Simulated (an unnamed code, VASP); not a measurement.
## Na: VASP beside the unnamed code

```
Na
1.0
    -1.83250    1.83250    2.61209
     1.83250   -1.83250    2.61209
     1.83250    1.83250   -2.61209
Na
1
Direct
  0.00000 0.00000 0.00000
```

Alike in both runs: task single point; functional PBEsol; k mesh 16 × 16 × 16; occupations gaussian, width 0.15 eV; no spin polarisation.

|  | VASP | unnamed code |
| --- | --- | --- |
| version | VASP 6.6.1 | unnamed code |
| potentials or method | VASP PAW PBE potentials, release 64 (Na_pv) | scalar-relativistic, plane waves, PAW |
| plane-wave cutoff (eV) | 520 | 520 |
| valence electrons in the cell | 7 | 9 |

```tsv
	VASP	unnamed code	unnamed code less VASP
gap on the k mesh at the Fermi level (eV)	none	none	-
pressure (GPa)	0.3	0.3	+0.03
```

VASP's potentials were made for PBE, not for PBEsol. A gap of «none» marks a metal or a gap that the smearing closes. VASP's potentials hold 7 valence electrons a cell and the unnamed code's 9, so a difference there can come from the potentials and not from the codes.

How long it took:

- unnamed code: 6.5 s of wall time on 1 thread of an Arm Neoverse V1, started by `dft run input.yaml --threads 1 --pin off --max-ram 2048MiB --backend cpu --events-out ev --progress --plain --runs-dir out`.

Each time is that of a single run on a shared host, so it is rough. A run may also have computed things that aren't shown. The unnamed code was a development build.
